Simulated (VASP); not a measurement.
Here is a VASP 6.6.1 calculation.

The input INCAR:

```
PREC = Accurate ; ENCUT = 500
EDIFF = 1E-6 ; ISMEAR = 0
SIGMA = 0.01 ; LREAL = F
LASPH = T ; NELM = 120
ALGO = Normal ; ISIF = 2
LWAVE = F ; LCHARG = T
GGA = PE ; LELF = T
LVHAR = T ; NBANDS = 26
GGA_COMPAT = F
```

KPOINTS

```
Automatic mesh
0
Gamma
  6 6 2
```

Contents of POSCAR:

```
CdS
1.0
    4.4085295975      0.0000000000      0.0000000000
   -2.2042647988      3.8178986248      0.0000000000
    0.0000000000      0.0000000000      5.7481181164
Cd S
2 2
Direct
    0.3333333333      0.6666666667      0.2500000000
    0.6666666667      0.3333333333      0.7500000000
    0.6666666667      0.3333333333      0.2500000000
    0.3333333333      0.6666666667      0.7500000000
```

Potentials or basis: VASP PAW PBE potentials, release 64 (Cd, S).

The run is started by

```console
$ cat potpaw_PBE.64/Cd/POTCAR potpaw_PBE.64/S/POTCAR > POTCAR
$ mpirun -np 1 vasp_std > vasp.out
```

What does it give for the band gap on the k mesh?

0.99 eV (least direct gap 1.26 eV).

Estimate the pressure.

1.9 GPa.

Stress tensor (GPa, compression positive):
```
2.11 0.00 0.00
0.00 2.11 0.00
0.00 0.00 1.48
```

Caveat: the k points lie up to 0.55 Å⁻¹ apart. A k mesh can miss the band edges.

The PBE single point behind this (4 atoms in its input) took 30 s of wall time on one MPI rank of AMD EPYC 7R43 (Zen 3). The host was shared with other jobs, which can slow a run.
